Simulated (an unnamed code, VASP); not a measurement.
## MgZrH4: VASP beside the unnamed code

```xyz
6
Lattice="0.0000 3.0337 3.0337 3.0337 0.0000 3.0337 3.0337 3.0337 0.0000" Properties=species:S:1:pos:R:3 pbc="T T T"
Mg    0.0000    0.0000    0.0000
Zr    1.5169    1.5169    1.5169
H     2.3203    2.3203    3.7471
H     2.3203    3.7471    2.3203
H     3.7471    2.3203    2.3203
H     3.7471    3.7471    3.7471
```

Change from the starting cell: species swapped into the ErCdCu4 type (F-43m, No. 216).

Alike in both runs: functional PBE; k mesh 3 × 3 × 3; occupations gaussian, width 0.15 eV; no spin polarisation.

The unnamed code relaxed the structure, and its values are those at the end. VASP's run is a single point on that final structure, the one shown.

|  | VASP | unnamed code |
| --- | --- | --- |
| version | VASP 6.6.1 | unnamed code |
| potentials or method | VASP PAW PBE potentials, release 64 (Mg, Zr_sv, H) | scalar-relativistic, plane waves, PAW |
| plane-wave cutoff (eV) | 600 | 420 |
| valence electrons in the cell | 18 | 26 |

```tsv
	VASP	unnamed code	unnamed code less VASP
gap on the k mesh at the Fermi level (eV)	none	none	-
pressure (GPa)	-0.5	-0.5	+0.02
rms of the force components (eV/Å)	0.005	0.005	+0.0005
```

A gap of «none» marks a metal or a gap that the smearing closes. VASP's potentials hold 18 valence electrons a cell and the unnamed code's 26, so a difference there can come from the potentials and not from the codes.

The k mesh is coarse, so the values compare programs but aren't converged.

Time and hardware:

- unnamed code: 2 s of wall time on 1 thread of an Intel Xeon 6975P-C (Granite Rapids), started by `dft run input.yaml --threads 1 --pin off --max-ram 2560MiB --backend cpu --events-out ev --progress --plain --runs-dir out`.

Each time is that of a single run on a shared host, so it is rough. The unnamed code's time covers its whole relaxation, of 4 steps. The unnamed code was a development build. These times show the scale of the cost.
